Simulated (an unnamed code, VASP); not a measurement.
## TiO2: VASP beside the unnamed code

```xyz
12
Lattice="-4.5971 0.0000 2.9539 4.5971 0.0000 2.9539 0.0000 4.5971 -2.9539" Properties=species:S:1:pos:R:3 pbc="T T T"
Ti    0.0000    0.0000    2.9539
Ti    0.0000    0.0000    0.0000
Ti    2.2985    2.2985    1.4770
Ti   -2.2985    2.2985    1.4770
O     0.8982    3.6989    1.4770
O     0.8982    3.6989   -1.4770
O     1.4003    1.4003    0.0000
O     1.4003    1.4003    2.9539
O     3.1967    3.1967    0.0000
O    -1.4003    3.1967    0.0000
O    -0.8982    0.8982    4.4309
O    -0.8982    0.8982    1.4770
```

Alike in both runs: functional r2SCAN; k mesh 6 × 6 × 6; occupations gaussian, width 0.02 eV; no spin polarisation.

The unnamed code relaxed the structure, and its values are those at the end. VASP's run is a single point on that final structure, the one shown.

|  | VASP | unnamed code |
| --- | --- | --- |
| version | VASP 6.6.1 | unnamed code |
| potentials or method | VASP PAW PBE potentials, release 64 (Ti_sv, O) | scalar-relativistic, plane waves, PAW |
| plane-wave cutoff (eV) | 520 | 500 |
| valence electrons in the cell | 96 | 96 |

|  | VASP | unnamed code | unnamed code less VASP |
| --- | --- | --- | --- |
| gap on the k mesh at the Fermi level (eV) | 2.23 | 2.22 | -0.009 |
| least direct gap on the mesh (eV) | 2.23 | 2.22 | -0.009 |
| pressure (GPa) | 1.2 | -0.1 | -1.25 |
| rms of the force components (eV/Å) | 0.013 | 0.000 | -0.0133 |

VASP's potentials were made for PBE, not for r2SCAN.

Cost of the runs:

|  | VASP | unnamed code |
| --- | --- | --- |
| wall time | not given | 27 s |
| run on | 1 core | 2 threads |
| processor | Intel Xeon Platinum 8259CL (Skylake/Cascade Lake) | Intel Xeon Platinum 8259CL (Skylake/Cascade Lake) |
| launch command | `mpirun -np 1 vasp_std > vasp.out` | `dft run input.yaml --threads 2 --pin off --max-ram 5120MiB --backend cpu --events-out ev --progress --plain --runs-dir out` |

Each run was timed once on a host shared with other jobs, which can slow it. The unnamed code's time covers its whole relaxation, of 2 steps. The unnamed code was a development build. These times show the scale of the cost.
